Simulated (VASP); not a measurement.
Set up this calculation in VASP 6.6.1, as the native input.

| Quantity | Value |
| --- | --- |
| Task | single point |
| Functional | LDA |
| Potentials or basis | VASP PAW LDA potentials, release 64 (Y_sv, C) |
| Cutoff | 520 eV |
| k mesh | 10 × 10 × 10 |
| Occupations | fermi-dirac, width 0.05 eV |
| Spin | no spin polarisation |
| Dipole correction | no |
| Further INCAR settings | ALGO = Normal; EDIFF = 1e-06; NBANDS = 20 |

The structure of Y2C lies in POSCAR:

```
Y2C
1.0
    1.8124150000      1.0463982881      5.9880000000
   -1.8124150000      1.0463982881      5.9880000000
    0.0000000000     -2.0927965763      5.9880000000
Y C
2 1
Direct
    0.2424542000      0.2424542000      0.3024542000
    0.7420700000      0.7420700000      0.7420700000
    0.0154758000      0.0154758000     -0.0445242000
```

This cell differs from its parent crystal: shortest bond scaled by 0.88.

One way to write it, as run:

INCAR

```
ALGO = Normal
EDIFF = 1E-6
ENCUT = 520
GGA = CA
ISIF = 2
ISMEAR = -1
LASPH = True
LCHARG = False
LREAL = False
LWAVE = False
NBANDS = 20
NELM = 100
PREC = Accurate
SIGMA = 0.05
```

KPOINTS

```
k-points
0
Gamma
  10 10 10
```

Potentials or basis: VASP PAW LDA potentials, release 64 (Y_sv, C).

Run with:

```sh
$ cat potpaw_LDA.64/Y_sv/POTCAR potpaw_LDA.64/C/POTCAR > POTCAR
$ mpirun -np 1 vasp_std > vasp.out
```

Results of the run:

```
Pressure               : -2.1 GPa
Largest force          : 1.907 eV/Å
Band gap on the k mesh : zero (bands 13 and 14 overlap by 0.36 eV)
```

Caveat: the cell differs from its parent crystal (shortest bond scaled by 0.88); forces of over 1 eV/Å act on the atoms, so gaps and moduli don't describe the material at rest.

Run time: 9.5 min on 1 thread of Intel(R) Xeon(R) 6975P-C (Granite Rapids), on a shared host, peak memory 0.55 GiB.
